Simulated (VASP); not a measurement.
Input of a VASP 6.6.1 run:

INCAR

```
SYSTEM = Pb
  PREC = Accurate
  ENCUT = 500
  EDIFF = 1E-7
  ISMEAR = 0
  SIGMA = 0.1
  LREAL = .False.
  LASPH = .True.
  NELM = 120
  ALGO = Normal
  ISIF = 3
  LWAVE = .False.
  LCHARG = .False.
  GGA = PE
  IBRION = 2
  NSW = 100
  EDIFFG = -0.002
  GGA_COMPAT = .False.
  NELMIN = 4
```

Contents of KPOINTS:

```
regular mesh
0
Gamma
  20 20 20
  0 0 0
```

File POSCAR:

```
Pb
1.0
    0.0000000000      2.4750200000      2.4750200000
    2.4750200000      0.0000000000      2.4750200000
    2.4750200000      2.4750200000      0.0000000000
Pb
1
Direct
    0.0000000000      0.0000000000      0.0000000000
```

Potentials or basis: VASP PAW PBE potentials, release 64 (Pb_d).

The run is started by

```bash
$ cat potpaw_PBE.64/Pb_d/POTCAR > POTCAR
$ mpirun -np 1 vasp_std > vasp.out
```

(1) What does it give for the band gap on the k mesh?

(2) Predict the relaxed cell.

(3) What does it give for the relaxed volume?

Results:

(1) zero (bands 7 and 8 overlap by 8.55 eV).

(2) a = 3.563 Å, b = 3.563 Å, c = 3.563 Å, α = 60.00°, β = 60.00°, γ = 60.00°.

(3) 31.98 Å³/atom.

Caveat: spin-orbit coupling is left out, which moves the levels of the heavy elements.

Timing: the PBE cell relaxation behind this took 6.1 min of wall time on one MPI rank of Intel Xeon 8259CL. The host was shared, so the time is rough.
